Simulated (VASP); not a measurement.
# HgSe2 (P6/mmm) in VASP: a series of runs

Runs on HgSe2. Level: PBE. Tasks: single point, relaxation of cell and atoms.

Everything below comes from runs of VASP 6.6.1. Logs are shortened: lines on timing, memory, paths and dates and some standing lists are left out, and cuts for length are marked.

## 1. The cell of the first run

Symmetry: P6/mmm, No. 191, hexagonal system. The conventional cell has a = 4.264 Å, b = 4.264 Å, c = 4.604 Å, α = 90.00°, β = 90.00°, γ = 120.00°. Within 4.4 Å of Hg (site symmetry 6/mmm) lie 12 Se at 3.37 Å and 6 Hg at 4.26 Å. Se (site symmetry -6m2) has 3 Se at 2.46 Å and 6 Hg at 3.37 Å within 3.4 Å.

## 2. Single point, PBE

File INCAR:

```
SYSTEM = HgSe2
ALGO = Normal
EDIFF = 1E-6
ENCUT = 500
GGA = PE
GGA_COMPAT = .False.
ISIF = 2
ISMEAR = 0
LASPH = .True.
LCHARG = .False.
LREAL = .False.
LWAVE = .False.
NBANDS = 19
NELM = 120
PREC = Accurate
SIGMA = 0.1
```

File KPOINTS:

```
k-points
0
Gamma
  6 6 4
  0 0 0
```

File POSCAR:

```
HgSe2
1.0
    4.2641547348      0.0000000000      0.0000000000
   -2.1320773674      3.6928663260      0.0000000000
    0.0000000000      0.0000000000      4.6041537834
Hg Se
1 2
Direct
    0.0000000000      0.0000000000      0.0000000000
    0.3333333333      0.6666666667      0.5000000000
    0.6666666667      0.3333333333      0.5000000000
```

Potentials or basis: VASP PAW PBE potentials, release 64 (Hg, Se).

Started as:

```
$ cat potpaw_PBE.64/Hg/POTCAR potpaw_PBE.64/Se/POTCAR > POTCAR
$ mpirun -np 1 vasp_std > vasp.out
```

OUTCAR:

```text
SYSTEM = HgSe2
   EDIFF = 1E-6
   ENCUT = 500
   GGA = PE
   ISIF = 2
   ISMEAR = 0
   LASPH = .True.
   LREAL = .False.
   NELM = 120
   PREC = Accurate

 ion  position               nearest neighbor table
   1  0.000  0.000  0.000-
   2  0.333  0.667  0.500-   3 2.46   3 2.46   3 2.46
   3  0.667  0.333  0.500-   2 2.46   2 2.46   2 2.46

  LATTYP: Found a hexagonal cell.
 ALAT       =     4.2641547348
 C/A-ratio  =     1.0797342193

  Lattice vectors:

 A1 = (   4.2641547348,   0.0000000000,   0.0000000000)
 A2 = (  -2.1320773674,   3.6928663260,   0.0000000000)
 A3 = (   0.0000000000,   0.0000000000,   4.6041537834)

Analysis of symmetry for initial positions (statically):
=====================================================================
 Subroutine PRICEL returns:
 Original cell was already a primitive cell.

 Routine SETGRP: Setting up the symmetry group for a
 hexagonal supercell.

 Subroutine GETGRP returns: Found 24 space group operations
 (whereof 24 operations were pure point group operations)
 out of a pool of 24 trial point group operations.

The static configuration has the point symmetry D_6h.

Analysis of symmetry for dynamics (positions and initial velocities):
=====================================================================
 Subroutine PRICEL returns:
 Original cell was already a primitive cell.

 Routine SETGRP: Setting up the symmetry group for a
 hexagonal supercell.

 Subroutine GETGRP returns: Found 24 space group operations
 (whereof 24 operations were pure point group operations)
 out of a pool of 24 trial point group operations.

The dynamic configuration has the point symmetry D_6h.

 Subroutine INISYM returns: Found 24 space group operations
 (whereof 24 operations are pure point group operations),
 and found     1 'primitive' translations

----------------------------------------------------------------------------------------

                                     Primitive cell

  volume of cell :      72.5014

[... 78 lines left out ...]
   ISTART =      0    job   : 0-new  1-cont  2-samecut
   ICHARG =      2    charge: 1-file 2-atom 10-const
   ISPIN  =      1    spin polarized calculation?
   LNONCOLLINEAR =      F non collinear calculations
   LSORBIT =      F    spin-orbit coupling
   LASPH  =      T    aspherical Exc in radial PAW
   ENCUT  =  500.0 eV  36.75 Ry    6.06 a.u.   7.77  7.77  8.39*2*pi/ulx,y,z
   NELM   =    120;   NELMIN=  2; NELMDL= -5     # of ELM steps
   EDIFF  = 0.1E-05   stopping-criterion for ELM
   LREAL  =      F    real-space projection
   EDIFFG = 0.1E-04   stopping-criterion for IOM
   NSW    =      0    number of steps for IOM
   IBRION =     -1    ionic relax: 0-MD 1-quasi-New 2-CG
   NFREE  =      0    steps in history (QN), initial steepest desc. (CG)
   ISIF   =      2    stress and relaxation
   ISYM   =      2    0-nonsym 1-usesym 2-fastsym
   POTIM  = 0.5000    time-step for ionic-motion
   TEBEG  =    0.0;   TEEND  =   0.0 temperature during run
   PSTRESS=    0.0 pullay stress
   NELECT =      24.0000    total number of electrons
   NUPDOWN=      -1.0000    fix difference up-down
   EMIN   =  10.00;   EMAX   =-10.00  energy-range for DOS
   EFERMI =   0.00;   METHOD = LEGACY
   ISMEAR =     0;   SIGMA  =   0.10  broadening in eV -4-tet -1-fermi 0-gaus
   EFERMI_NEDOS =   21; number of points for ismear=-14 and -15
   IALGO  =     38    algorithm
   IMIX   =      4    mixing-type and parameters
     AMIX     =   0.40;   BMIX     =  1.00
     AMIX_MAG =   1.60;   BMIX_MAG =  1.00
  volume/ion in A,a.u.               =      24.17       163.09
  Fermi-wavevector in a.u.,A,eV,Ry     =   1.132478  2.140073 17.449560  1.282507
  Thomas-Fermi vector in A             =   2.269179
   LORBIT       =      0    0 simple, 1 ext, 2 COOP (PROOUT), +10 PAW based schemes
   GGA     = PE    functional components
   LHFCALC =     F    Hartree Fock is set to
   AEXX    =    0.0000 exact exchange contribution
   IVDW    =     0    specifies the selected vdW correction
   LEPSILON=     F    determine dielectric tensor
   LRPA    =     F    only Hartree local field effects (RPA)
 non-spin polarized calculation
 Gauss-broadening in eV      SIGMA  =   0.10
  energy-cutoff  :      500.00
  volume of cell :       72.50
 maximum number of plane-waves:      1871
 NGX is ok and might be reduce to    32

 number of electron      24.0000003 magnetization

 Free energy of the ion-electron system (eV)
  ---------------------------------------------------
  ext. energy  EPLUGINS =         0.00000000
  ---------------------------------------------------
  free energy    TOTEN  =        -5.64618528 eV

  energy without entropy =       -5.63836542  energy(sigma->0) =       -5.64227535

 E-fermi :   3.4892     XC(G=0):  -9.8689

 val. band max:        3.4126755443   @ k =   0.1667   0.0000   0.0000
 cond. band min:       3.5161894561   @ k =   0.0000   0.0000   0.5000
 fundamental gap:      0.1035139118
 Fermi energy:         3.4892279534

 k-point     1 :       0.0000    0.0000    0.0000
  band No.  band energies     occupation
      1     -13.0285      2.00000
      2      -6.3059      2.00000
      3      -2.7461      2.00000
      4      -2.7461      2.00000
      5      -2.4745      2.00000
      6      -2.2977      2.00000
[... 439 lines left out ...]
      6      -2.2808      2.00000
[... 11 lines left out ...]
     18      12.9981      0.00000
     19      14.7589      0.00000

------------------------ aborting loop because EDIFF is reached ----------------------------------------

  FORCE on cell =-STRESS in cart. coord.  units (eV):
  Direction    XX          YY          ZZ          XY          YZ          ZX
  --------------------------------------------------------------------------------------
  -------------------------------------------------------------------------------------
  Total        6.4453269      6.4453269      1.5200679      0.0000000      0.0000000     -0.0000000
  in kB      142.4325223    142.4325223     33.5913307      0.0000000      0.0000000     -0.0000000
  external PRESSURE =     106.1521251 kB  Pullay stress =       0.0000000 kB

 VOLUME and BASIS-vectors are now :
 -----------------------------------------------------------------------------
  energy-cutoff  :      500.00
  volume of cell :       72.50
      direct lattice vectors                 reciprocal lattice vectors
     4.264154735  0.000000000  0.000000000     0.234513066  0.135396182  0.000000000
    -2.132077367  3.692866326  0.000000000     0.000000000  0.270792363  0.000000000
     0.000000000  0.000000000  4.604153783     0.000000000  0.000000000  0.217195178

 POSITION                                       TOTAL-FORCE (eV/Angst)
 -----------------------------------------------------------------------------------
      0.00000      0.00000      0.00000        -0.000000      0.000000      0.000000
     -0.00000      2.46191      2.30208         0.000000     -0.000000      0.000000
      2.13208      1.23096      2.30208        -0.000000      0.000000      0.000000
 -----------------------------------------------------------------------------------
    total drift:                                0.000000     -0.000000      0.000000

  FREE ENERGIE OF THE ION-ELECTRON SYSTEM (eV)
  ---------------------------------------------------
  free  energy   TOTEN  =        -5.6461852763 eV

  energy  without entropy=       -5.6383654222  energy(sigma->0) =       -5.64227535
```

Run time: 23 s. Hardware: 1 thread of Intel Xeon (Emerald Rapids), shared host; peak memory 0.19 GiB.

What came out:

```yaml
Free_energy: -5.6462 eV
Pressure: 10.6 GPa
Band_gap_on_the_k_mesh: zero (bands 12 and 13 overlap by 0.94 eV)
```

Caveat: the stress differs along the axes, from 3 to 14 GPa; spin-orbit coupling is left out, which moves the levels of the heavy elements.

## 3. Single point, PBE

This run uses another cell than the first one, of 24.72 Å³/atom.

File INCAR:

```
SYSTEM = HgSe2
PREC     = Accurate       ! precision mode
ENCUT    = 500            ! plane-wave cutoff, eV
EDIFF    = 1E-6           ! SCF threshold, eV
ISMEAR   = 0              ! smearing method
SIGMA    = 0.1            ! smearing width, eV
LREAL    = .False.        ! projectors in reciprocal space
LASPH    = .True.         ! aspherical terms in the spheres
NELM     = 120            ! most SCF steps
ALGO     = Normal         ! electronic algorithm
ISIF     = 2              ! what is computed and relaxed
LWAVE    = .False.        ! write WAVECAR
LCHARG   = .False.        ! write CHGCAR
GGA      = PE             ! functional
NBANDS   = 19             ! bands
GGA_COMPAT= .False.
```

File KPOINTS:

```
regular mesh
0
Gamma
  6 6 4
  0 0 0
```

File POSCAR:

```
HgSe2
1.0
    4.6991136921      0.0000000000      0.0000000000
   -2.3495568461      4.0695518326      0.0000000000
    0.0000000000      0.0000000000      3.8773109288
Hg Se
1 2
Direct
    0.0000000000      0.0000000000      0.0000000000
    0.3333333333      0.6666666667      0.5000000000
    0.6666666667      0.3333333333      0.5000000000
```

Potentials or basis: VASP PAW PBE potentials, release 64 (Hg, Se).

Started as:

```
$ cat potpaw_PBE.64/Hg/POTCAR potpaw_PBE.64/Se/POTCAR > POTCAR
$ mpirun -np 1 vasp_std > vasp.out
```

Run time: 25 s. Hardware: 1 thread of Intel Xeon 8481C, shared host; peak memory 0.19 GiB.

It converged, with:

- Free energy: -6.1179 eV
- Pressure: 0.2 GPa
- Band gap on the k mesh: zero (bands 12 and 13 overlap by 1.47 eV)

Stress tensor (GPa, compression positive):
```
0.18 0.00 0.00
0.00 0.18 0.00
0.00 0.00 0.28
```

Levels at points of the mesh, in eV from the Fermi level:
| k point | band 8 | band 9 | band 10 | band 11 | band 12 | band 13 | band 14 | band 15 | band 16 | band 17 |
| --- | --- | --- | --- | --- | --- | --- | --- | --- | --- | --- |
| (0.00, 0.00, 0.00) | -3.76 | -3.76 | -2.46 | -2.44 | -0.90 | -0.90 | 1.02 | 5.87 | 8.43 | 8.43 |
| (0.50, 0.00, 0.00) | -5.21 | -4.86 | -1.01 | -0.43 | 0.46 | 0.60 | 2.23 | 3.82 | 5.94 | 6.76 |
| (0.00, 0.00, 0.50) | -5.12 | -4.09 | -4.09 | -0.51 | 0.49 | 0.49 | 1.64 | 2.96 | 5.43 | 5.43 |
| (0.50, 0.00, 0.50) | -3.93 | -3.82 | -3.57 | -3.13 | -0.27 | 1.02 | 2.21 | 3.44 | 4.30 | 7.76 |

Caveat: the k points lie up to 0.41 Å⁻¹ apart, too coarse for converged energies and pressures of a metal; spin-orbit coupling is left out, which moves the levels of the heavy elements.

## 4. Relaxation of cell and atoms, PBE

File INCAR:

```
SYSTEM = HgSe2
ALGO = Normal ; EDIFF = 1E-7
EDIFFG = -0.04 ; ENCUT = 500
GGA = PE ; GGA_COMPAT = .FALSE.
IBRION = 2 ; ISIF = 3
ISMEAR = 0 ; LASPH = .TRUE.
LCHARG = .FALSE. ; LREAL = .FALSE.
LWAVE = .FALSE. ; NELM = 120
NELMIN = 4 ; NSW = 90
PREC = Accurate ; SIGMA = 0.1
```

File KPOINTS:

```
k-points
0
G
  6 6 4
  0 0 0
```

File POSCAR:

```
HgSe2
1.0
    4.2641547348      0.0000000000      0.0000000000
   -2.1320773674      3.6928663260      0.0000000000
    0.0000000000      0.0000000000      4.6041537834
Hg Se
1 2
Direct
    0.0000000000      0.0000000000      0.0000000000
    0.3333333333      0.6666666667      0.5000000000
    0.6666666667      0.3333333333      0.5000000000
```

Started as:

```
$ cat potpaw_PBE.64/Hg/POTCAR potpaw_PBE.64/Se/POTCAR > POTCAR
$ mpirun -np 1 vasp_std > vasp.out
```

Wall time 3.1 min (1 thread of Intel Xeon (Emerald Rapids), shared host); peak memory 0.21 GiB.

Results (log left out):

```yaml
Free_energy: -6.1178 eV
Relaxed_volume: 25.16 Å³/atom
Relaxed_cell: a = 4.683 Å, b = 4.683 Å, c = 3.974 Å, α = 90.00°, β = 90.00°, γ = 120.00°
Space_group_after_relaxing_to_0.1_Å: P6/mmm (No. 191)
Energy_gained_by_relaxing: 157.2 meV/atom
Ionic_steps: 11
Pressure_after_relaxing: 0.0 GPa
Band_gap_on_the_k_mesh: zero (bands 12 and 13 overlap by 1.42 eV)
```

Stress tensor (GPa, compression positive):
```
 0.10  0.00  0.00
 0.00  0.10  0.00
 0.00  0.00 -0.06
```

Step by step:
| step | energy change (eV) | largest force (eV/Å) | pressure (GPa) | volume (Å³) |
| --- | --- | --- | --- | --- |
| 1 | 0.0000 | 0.0000 | 10.62 | 72.50 |
| 2 | -0.4044 | 0.0000 | -2.18 | 90.47 |
| 3 | -0.4484 | 0.0000 | -0.01 | 85.25 |
| 4 | -0.4484 | 0.0000 | -0.15 | 85.52 |
| 5 | -0.4488 | 0.0000 | -0.15 | 85.36 |
| 6 | -0.4501 | 0.0000 | -0.16 | 84.87 |
| 7 | -0.4524 | 0.0000 | -0.16 | 83.90 |
| 8 | -0.4561 | 0.0000 | -0.17 | 81.92 |
| 9 | -0.4673 | 0.0000 | -0.17 | 77.83 |
| 10 | -0.4306 | 0.0000 | 1.85 | 69.17 |
| 11 | -0.4716 | 0.0000 | 0.05 | 75.49 |

Final structure:
```yaml
crystal:
  lattice:
    - [4.68329, 0.00000, 0.00000]
    - [-2.34165, 4.05585, 0.00000]
    - [0.00000, 0.00000, 3.97401]
  atoms:
    - { symbol: Hg, position: [0.00000, 0.00000, 0.00000] }
    - { symbol: Se, position: [0.33333, 0.66667, 0.50000] }
    - { symbol: Se, position: [0.66667, 0.33333, 0.50000] }
```

Levels at points of the mesh, in eV from the Fermi level:
```
           k point  band 10  band 11  band 12  band 13  band 14  band 15
(0.00, 0.00, 0.00)    -2.63    -2.47    -0.82    -0.82     0.93     5.83
(0.50, 0.00, 0.00)    -1.15    -0.57     0.37     0.68     2.28     3.64
(0.00, 0.00, 0.50)    -4.13    -0.39     0.44     0.44     1.57     3.04
(0.50, 0.00, 0.50)    -3.57    -3.13    -0.24     1.04     2.25     3.49
```

Caveat: spin-orbit coupling is left out, which moves the levels of the heavy elements.

## 5. Overview

| task | cell | gap on the mesh (eV) | pressure (GPa) |
| --- | --- | --- | --- |
| single point | a = 4.264, b = 4.264, c = 4.604 Å, angles 90.0, 90.0, 120.0°, 3 atoms | none | 10.6 |
| single point | a = 4.699, b = 4.699, c = 3.877 Å, angles 90.0, 90.0, 120.0°, 3 atoms | none | 0.2 |
| relaxation of cell and atoms | relaxed from a = 4.264, b = 4.264, c = 4.604 Å, angles 90.0, 90.0, 120.0°, 3 atoms | none | 0.0 |

Alike in all rows: level PBE; potentials or basis VASP PAW PBE potentials, release 64 (Hg, Se); no spin polarisation; k mesh 6 × 6 × 4; cutoff (eV) 500; smearing gaussian 0.1 eV.

Caveats: some runs use coarse meshes; spin-orbit coupling is left out, which moves the levels of the heavy elements; the stress differs along the axes, from 3 to 14 GPa (at least some runs).

Total energies depend on the potentials used, so only differences within one code and one set of settings carry meaning.

The gap in the log of VASP goes by the Fermi energy; the results here count the filled bands.